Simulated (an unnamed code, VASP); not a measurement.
# Two plane-wave programs on GaCuSe2

```xyz
8
Lattice="-2.8041 2.8041 5.5493 2.8041 -2.8041 5.5493 2.8041 2.8041 -5.5493" Properties=species:S:1:pos:R:3 pbc="T T T"
Ga    0.0000    0.0000    5.5493
Ga    2.8041    0.0000    2.7746
Cu    0.0000    0.0000    0.0000
Cu    0.0000    2.8041    2.7746
Se    1.3816    1.4021    1.3873
Se    1.4021    4.2266   -1.3873
Se    1.4225    1.4021    6.9366
Se    1.4021   -1.4225    4.1620
```

Alike in both runs: task single point; functional r2SCAN; k mesh 6 × 6 × 6; no spin polarisation.

|  | VASP | unnamed code |
| --- | --- | --- |
| version | VASP 6.6.1 | unnamed code |
| potentials or method | VASP PAW PBE potentials, release 64 (Ga_d, Cu, Se) | plane waves, PAW |
| plane-wave cutoff (eV) | 520 | 500 |
| occupations | gaussian, width 0.01 eV | fixed |
| valence electrons in the cell | 72 | 128 |

The unnamed code gave:

| Quantity | Value |
| --- | --- |
| gap on the k mesh at the Fermi level (eV) | 0.56 |
| pressure (GPa) | 0.0 |

Question: Which values does VASP return?

Answer: gap on the k mesh at the Fermi level (eV): 0.56; pressure (GPa): 0.1.

VASP's potentials were made for PBE, not for r2SCAN. VASP's potentials hold 72 valence electrons a cell and the unnamed code's 128, so a difference there can come from the potentials and not from the codes.

How long it took:

- unnamed code: 13 s of wall time on 8 threads of an Intel Xeon Platinum 8488C (Sapphire Rapids), started by `dft run input.yaml --threads 8 --pin off --max-ram 20275MiB --backend cpu --events-out ev --progress --plain --runs-dir out`.

Each time is that of a single run on a shared host, so it is rough. A time includes anything else that the run computed. The unnamed code was a development build.
